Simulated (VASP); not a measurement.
# AlCo (P4/mmm) in VASP: further runs

Runs on AlCo. Level: PBE. Tasks: single point.

All numbers are computed with VASP 6.6.1; they aren't measurements. Logs are shortened: lines on timing, memory, paths and dates and some standing lists are left out, and cuts for length are marked.

### Step 1. The cell of the first run

The structure is tetragonal, space group P4/mmm (No. 123). The conventional cell has a = 2.709 Å, b = 2.709 Å, c = 2.994 Å, α = 90.00°, β = 90.00°, γ = 90.00°. Within 3.2 Å of Al (site symmetry 4/mmm) lie 8 Co at 2.43 Å and 6 Al at 2.71 to 2.99 Å. Co (site symmetry 4/mmm) has 8 Al at 2.43 Å and 6 Co at 2.71 to 2.99 Å within 3.2 Å.

### Step 2. Single point, PBE (strain -0.050 along x and y, +0.050 along z)

File INCAR:

```
ALGO     = Fast           # electronic algorithm
EDIFF    = 1E-7           # SCF threshold, eV
ENCUT    = 520            # plane-wave cutoff, eV
GGA      = PE             # functional
ISIF     = 2              # what is computed and relaxed
ISMEAR   = 0              # smearing method
LASPH    = T              # aspherical terms in the spheres
LCHARG   = F              # write CHGCAR
LREAL    = F              # projectors in reciprocal space
LWAVE    = F              # write WAVECAR
NBANDS   = 13             # bands
NELM     = 80             # most SCF steps
PREC     = Accurate       # precision mode
SIGMA    = 0.15           # smearing width, eV
```

File KPOINTS:

```
k-points
0
Gamma
  22 22 22
```

File POSCAR:

```
AlCo
1.0
    2.7093072762      0.0000000000      0.0000000000
    0.0000000000      2.7093072762      0.0000000000
    0.0000000000      0.0000000000      2.9944975158
Al Co
1 1
Direct
    0.0000000000      0.0000000000      0.0000000000
    0.5000000000      0.5000000000      0.5000000000
```

Potentials or basis: VASP PAW PBE potentials, release 64 (Al, Co).

Started as:

```
$ cat potpaw_PBE.64/Al/POTCAR potpaw_PBE.64/Co/POTCAR > POTCAR
$ mpirun -np 1 vasp_std > vasp.out
```

OUTCAR:

```text
EDIFF = 1E-7
   ENCUT = 520
   GGA = PE
   ISIF = 2
   ISMEAR = 0
   LASPH = T
   LREAL = F
   NELM = 80
   PREC = Accurate

 ion  position               nearest neighbor table
   1  0.000  0.000  0.000-   2 2.43   2 2.43   2 2.43   2 2.43   2 2.43   2 2.43   2 2.43   2 2.43

   2  0.500  0.500  0.500-   1 2.43   1 2.43   1 2.43   1 2.43   1 2.43   1 2.43   1 2.43   1 2.43

  LATTYP: Found a simple tetragonal cell.
 ALAT       =     2.7093072762
 C/A-ratio  =     1.1052631579

  Lattice vectors:

 A1 = (   2.7093072762,   0.0000000000,   0.0000000000)
 A2 = (   0.0000000000,   2.7093072762,   0.0000000000)
 A3 = (   0.0000000000,   0.0000000000,   2.9944975158)

Analysis of symmetry for initial positions (statically):
=====================================================================
 Subroutine PRICEL returns:
 Original cell was already a primitive cell.

 Routine SETGRP: Setting up the symmetry group for a
 simple tetragonal supercell.

 Subroutine GETGRP returns: Found 16 space group operations
 (whereof 16 operations were pure point group operations)
 out of a pool of 16 trial point group operations.

The static configuration has the point symmetry D_4h.

Analysis of symmetry for dynamics (positions and initial velocities):
=====================================================================
 Subroutine PRICEL returns:
 Original cell was already a primitive cell.

 Routine SETGRP: Setting up the symmetry group for a
 simple tetragonal supercell.

 Subroutine GETGRP returns: Found 16 space group operations
 (whereof 16 operations were pure point group operations)
 out of a pool of 16 trial point group operations.

The dynamic configuration has the point symmetry D_4h.

 Subroutine INISYM returns: Found 16 space group operations
 (whereof 16 operations are pure point group operations),
 and found     1 'primitive' translations

----------------------------------------------------------------------------------------

                                     Primitive cell

  volume of cell :      21.9806

  direct lattice vectors                    reciprocal lattice vectors
     2.709307276  0.000000000  0.000000000     0.369098038  0.000000000  0.000000000
     0.000000000  2.709307276  0.000000000     0.000000000  0.369098038  0.000000000
     0.000000000  0.000000000  2.994497516     0.000000000  0.000000000  0.333945844

  length of vectors
     2.709307276  2.709307276  2.994497516     0.369098038  0.369098038  0.333945844

  position of ions in fractional coordinates (direct lattice)
     0.000000000  0.000000000  0.000000000
     0.500000000  0.500000000  0.500000000

  ion indices of the primitive-cell ions
   primitive index   ion index
                 1           1
                 2           2

----------------------------------------------------------------------------------------

 KPOINTS: k-points

Automatic generation of k-mesh.
 Grid dimensions read from file:
 generate k-points for:   22   22   22

 Generating k-lattice:

  Cartesian coordinates                     Fractional coordinates (reciprocal lattice)
     0.016777184  0.000000000  0.000000000     0.045454545  0.000000000  0.000000000
     0.000000000  0.016777184  0.000000000     0.000000000  0.045454545  0.000000000
     0.000000000  0.000000000  0.015179357     0.000000000  0.000000000  0.045454545

  Length of vectors
     0.016777184  0.016777184  0.015179357

  Shift w.r.t. Gamma in fractional coordinates (k-lattice)
     0.000000000  0.000000000  0.000000000

 Subroutine IBZKPT returns following result:
 ===========================================

 Found    936 irreducible k-points:

 Following reciprocal coordinates:
            Coordinates               Weight
  0.000000  0.000000  0.000000      1.000000
  0.045455  0.000000  0.000000      4.000000
  0.090909  0.000000  0.000000      4.000000
  0.136364  0.000000  0.000000      4.000000
  0.181818  0.000000  0.000000      4.000000
  0.227273  0.000000  0.000000      4.000000
[... 16 lines left out ...]
  0.500000  0.045455  0.000000      4.000000
  0.090909  0.090909  0.000000      4.000000
 [... further k-points ...]
   k-points           NKPTS =    936   k-points in BZ     NKDIM =    936   number of bands    NBANDS=     13
   number of dos      NEDOS =    301   number of ions     NIONS =      2
   total plane-waves  NPLWV =   9600
   dimension x,y,z NGX =    20 NGY =   20 NGZ =   24
   dimension x,y,z NGXF=    40 NGYF=   40 NGZF=   48
   ions per type =               1   1
   NGX,Y,Z   is equivalent  to a cutoff of  12.27, 12.27, 13.32 a.u.
   NGXF,Y,Z  is equivalent  to a cutoff of  24.54, 24.54, 26.65 a.u.
 SYSTEM =  unknown system
   PREC   = accura    normal or accurate (medium, high low for compatibility)
   ISTART =      0    job   : 0-new  1-cont  2-samecut
   ICHARG =      2    charge: 1-file 2-atom 10-const
   ISPIN  =      1    spin polarized calculation?
   LNONCOLLINEAR =      F non collinear calculations
   LSORBIT =      F    spin-orbit coupling
   LASPH  =      T    aspherical Exc in radial PAW
   ENCUT  =  520.0 eV  38.22 Ry    6.18 a.u.   5.04  5.04  5.57*2*pi/ulx,y,z
   NELM   =     80;   NELMIN=  2; NELMDL= -5     # of ELM steps
   EDIFF  = 0.1E-06   stopping-criterion for ELM
   LREAL  =      F    real-space projection
   EDIFFG = 0.1E-05   stopping-criterion for IOM
   NSW    =      0    number of steps for IOM
   IBRION =     -1    ionic relax: 0-MD 1-quasi-New 2-CG
   NFREE  =      0    steps in history (QN), initial steepest desc. (CG)
   ISIF   =      2    stress and relaxation
   ISYM   =      2    0-nonsym 1-usesym 2-fastsym
   POTIM  = 0.5000    time-step for ionic-motion
   TEBEG  =    0.0;   TEEND  =   0.0 temperature during run
   PSTRESS=    0.0 pullay stress
   NELECT =      12.0000    total number of electrons
   NUPDOWN=      -1.0000    fix difference up-down
   EMIN   =  10.00;   EMAX   =-10.00  energy-range for DOS
   EFERMI =   0.00;   METHOD = LEGACY
   ISMEAR =     0;   SIGMA  =   0.15  broadening in eV -4-tet -1-fermi 0-gaus
   EFERMI_NEDOS =   21; number of points for ismear=-14 and -15
   IALGO  =     68    algorithm
   IMIX   =      4    mixing-type and parameters
     AMIX     =   0.40;   BMIX     =  1.00
     AMIX_MAG =   1.60;   BMIX_MAG =  1.00
  volume/ion in A,a.u.               =      10.99        74.17
  Fermi-wavevector in a.u.,A,eV,Ry     =   1.337997  2.528447 24.357633  1.790236
  Thomas-Fermi vector in A             =   2.466502
   LORBIT       =      0    0 simple, 1 ext, 2 COOP (PROOUT), +10 PAW based schemes
   GGA     = PE    functional components
   LHFCALC =     F    Hartree Fock is set to
   AEXX    =    0.0000 exact exchange contribution
   IVDW    =     0    specifies the selected vdW correction
   LEPSILON=     F    determine dielectric tensor
   LRPA    =     F    only Hartree local field effects (RPA)
 non-spin polarized calculation
 RMM-DIIS sequential band-by-band and
 Gauss-broadening in eV      SIGMA  =   0.15
  energy-cutoff  :      520.00
  volume of cell :       21.98
 maximum number of plane-waves:       612
   NGX = 11   NGY = 11   NGZ = 11

 number of electron      11.9999997 magnetization

 Free energy of the ion-electron system (eV)
  ---------------------------------------------------
  ext. energy  EPLUGINS =         0.00000000
  ---------------------------------------------------
  free energy    TOTEN  =       -11.88861825 eV

  energy without entropy =      -11.87813201  energy(sigma->0) =      -11.88337513

 E-fermi :  11.0773     XC(G=0): -12.5182

 val. band max:       11.0724459075   @ k =   0.2727   0.2273   0.5000
 cond. band min:      11.0779294425   @ k =   0.5000   0.0000   0.4091
 fundamental gap:      0.0054835349
 Fermi energy:        11.0773409972

 k-point     1 :       0.0000    0.0000    0.0000
  band No.  band energies     occupation
      1      -0.1569      2.00000
      2       7.9924      2.00000
      3       8.1921      2.00000
      4      10.3239      2.00000
      5      10.3239      2.00000
      6      10.6675      1.99989
      7      15.1598      0.00000
      8      18.8144      0.00000
      9      18.8144      0.00000
     10      19.5582      0.00000
     11      20.5575      0.00000
     12      27.8151      0.00000
     13      32.9343      0.00000

 k-point     2 :       0.0455    0.0000    0.0000
  band No.  band energies     occupation
      1      -0.1136      2.00000
      2       8.0055      2.00000
      3       8.1965      2.00000
      4      10.2853      2.00000
      5      10.3270      2.00000
      6      10.6452      1.99995
      7      15.2323      0.00000
      8      18.1560      0.00000
      9      18.8705      0.00000
     10      19.6283      0.00000
     11      21.0739      0.00000
     12      27.9852      0.00000
     13      32.1671      0.00000

 k-point     3 :       0.0909    0.0000    0.0000
  band No.  band energies     occupation
      1       0.0163      2.00000
      2       8.0418      2.00000
      3       8.2076      2.00000
      4      10.1776      2.00000
      5      10.3362      2.00000
      6      10.5808      2.00000
      7      15.4422      0.00000
      8      17.0566      0.00000
      9      19.0362      0.00000
     10      19.6493      0.00000
     11      21.9359      0.00000
     12      28.4978      0.00000
     13      30.9553      0.00000
[... 305 lines left out ...]
 k-point    23 :       0.5000    0.0455    0.0000
  band No.  band energies     occupation
      1       4.5542      2.00000
      2       4.7471      2.00000
      3       8.8083      2.00000
      4       8.9906      2.00000
      5       9.7157      2.00000
      6      10.4531      2.00000
      7      11.8389      0.00000
      8      19.4867      0.00000
      9      20.2175      0.00000
     10      22.0519      0.00000
     11      23.0430      0.00000
     12      24.5423      0.00000
     13      26.4209      0.00000

 k-point    24 :       0.0909    0.0909    0.0000
  band No.  band energies     occupation
      1       0.1885      2.00000
      2       8.0899      2.00000
      3       8.2296      2.00000
      4      10.1427      2.00000
      5      10.2452      2.00000
      6      10.4860      2.00000
      7      15.7168      0.00000
      8      16.8534      0.00000
      9      17.6878      0.00000
     10      20.1265      0.00000
     11      23.0674      0.00000
     12      29.0289      0.00000
     13      30.8109      0.00000

 [... further k-points ...]

------------------------ aborting loop because EDIFF is reached ----------------------------------------

  FORCE on cell =-STRESS in cart. coord.  units (eV):
  Direction    XX          YY          ZZ          XY          YZ          ZX
  --------------------------------------------------------------------------------------
  -------------------------------------------------------------------------------------
  Total        2.2386845      2.2386845      0.4466974      0.0000000      0.0000000      0.0000000
  in kB      163.1785234    163.1785234     32.5599339      0.0000000      0.0000000      0.0000000
  external PRESSURE =     119.6389936 kB  Pullay stress =       0.0000000 kB

 VOLUME and BASIS-vectors are now :
 -----------------------------------------------------------------------------
  energy-cutoff  :      520.00
  volume of cell :       21.98
      direct lattice vectors                 reciprocal lattice vectors
     2.709307276  0.000000000  0.000000000     0.369098038  0.000000000  0.000000000
     0.000000000  2.709307276  0.000000000     0.000000000  0.369098038  0.000000000
     0.000000000  0.000000000  2.994497516     0.000000000  0.000000000  0.333945844

 POSITION                                       TOTAL-FORCE (eV/Angst)
 -----------------------------------------------------------------------------------
      0.00000      0.00000      0.00000         0.000000      0.000000      0.000000
      1.35465      1.35465      1.49725         0.000000      0.000000      0.000000
 -----------------------------------------------------------------------------------
    total drift:                               -0.000000      0.000000      0.000000

  FREE ENERGIE OF THE ION-ELECTRON SYSTEM (eV)
  ---------------------------------------------------
  free  energy   TOTEN  =       -11.8886182488 eV

  energy  without entropy=      -11.8781320081  energy(sigma->0) =      -11.88337513
```

Wall time 2 min (1 thread of AMD EPYC 9R45 (Zen 5), shared host); peak memory 0.34 GiB.

What came out:

```yaml
Free_energy: -11.8886 eV
Pressure: 12.0 GPa
Band_gap_on_the_k_mesh: zero (bands 6 and 7 overlap by 2.65 eV)
```

Stress tensor (GPa, compression positive):
```
16.32  0.00  0.00
 0.00 16.32  0.00
 0.00  0.00  3.26
```

Levels at points of the mesh, in eV from the Fermi level:
| k point | band 4 | band 5 | band 6 | band 7 | band 8 | band 9 |
| --- | --- | --- | --- | --- | --- | --- |
| (0.00, 0.00, 0.00) | -0.75 | -0.75 | -0.41 | 4.08 | 7.74 | 7.74 |
| (0.50, 0.00, 0.00) | -2.09 | -1.35 | -0.60 | 0.76 | 8.44 | 9.06 |
| (0.50, 0.50, 0.00) | -2.08 | -1.74 | -1.74 | 0.22 | 3.43 | 4.63 |
| (0.00, 0.00, 0.50) | -1.37 | -1.37 | -0.35 | -0.18 | 8.74 | 12.13 |
| (0.50, 0.00, 0.50) | -2.48 | -1.24 | -1.15 | -0.21 | 2.63 | 3.65 |
| (0.50, 0.50, 0.50) | -0.17 | 0.24 | 2.38 | 2.78 | 2.78 | 4.85 |

Caveat: the cell differs from its parent crystal (strain -0.050 along x and y, +0.050 along z); the cell stands under pressure; the run has no spin polarisation. Spin polarisation is off, so any magnetic state and its effect on volume and gap are missing.

### Step 3. Single point, PBE (strain +0.050 along x and y, -0.050 along z)

File INCAR:

```
SYSTEM = AlCo
PREC = Accurate
ENCUT = 520
EDIFF = 1E-6
ISMEAR = 0
SIGMA = 0.15
LREAL = .False.
LASPH = .True.
NELM = 60
ALGO = Fast
ISIF = 2
LWAVE = .False.
LCHARG = .True.
GGA = PE
LELF = .True.
LVHAR = .True.
NBANDS = 13
```

File KPOINTS:

```
Automatic mesh
0
Gamma
  22 22 22
  0 0 0
```

File POSCAR:

```
AlCo
1.0
    2.9944975158      0.0000000000      0.0000000000
    0.0000000000      2.9944975158      0.0000000000
    0.0000000000      0.0000000000      2.7093072762
Al Co
1 1
Direct
    0.0000000000      0.0000000000      0.0000000000
    0.5000000000      0.5000000000      0.5000000000
```

Potentials or basis: VASP PAW PBE potentials, release 64 (Al, Co).

Started as:

```
$ cat potpaw_PBE.64/Al/POTCAR potpaw_PBE.64/Co/POTCAR > POTCAR
$ mpirun -np 1 vasp_std > vasp.out
```

Run time: 2.3 min. Hardware: 1 thread of AMD EPYC 9R45 (Zen 5), shared host; peak memory 0.38 GiB.

It converged, with:

| Quantity | Value |
| --- | --- |
| Free energy | -11.8781 eV |
| Pressure | -6.3 GPa |
| Band gap on the k mesh | zero (bands 6 and 7 overlap by 2.74 eV) |

Stress tensor (GPa, compression positive):
```
-12.54   0.00   0.00
  0.00 -12.54   0.00
  0.00   0.00   6.17
```

Levels at points of the mesh, in eV from the Fermi level:
```csv
k point,band 2,band 3,band 4,band 5,band 6,band 7,band 8,band 9,band 10,band 11
"(0.00, 0.00, 0.00)",-2.71,-2.56,-0.89,-0.50,-0.50,4.70,4.70,8.27,8.36,8.56
"(0.50, 0.00, 0.00)",-6.38,-2.14,-1.73,-1.03,-0.42,0.00,8.16,9.28,9.99,12.70
"(0.50, 0.50, 0.00)",-2.88,-2.88,-2.88,-0.91,-0.91,-0.30,1.79,2.71,14.11,16.14
"(0.00, 0.00, 0.50)",-5.71,-1.96,-1.67,-1.67,-0.71,0.86,8.53,9.62,9.62,11.03
"(0.50, 0.00, 0.50)",-2.65,-2.52,-1.90,-1.47,-1.38,-0.05,2.83,3.57,11.62,14.32
"(0.50, 0.50, 0.50)",-3.55,-3.55,-0.23,0.12,2.45,2.45,2.77,3.83,4.44,5.55
```

Caveat: the cell differs from its parent crystal (strain +0.050 along x and y, -0.050 along z); the cell stands under tension; the run has no spin polarisation. Spin polarisation is off, so any magnetic state and its effect on volume and gap are missing.
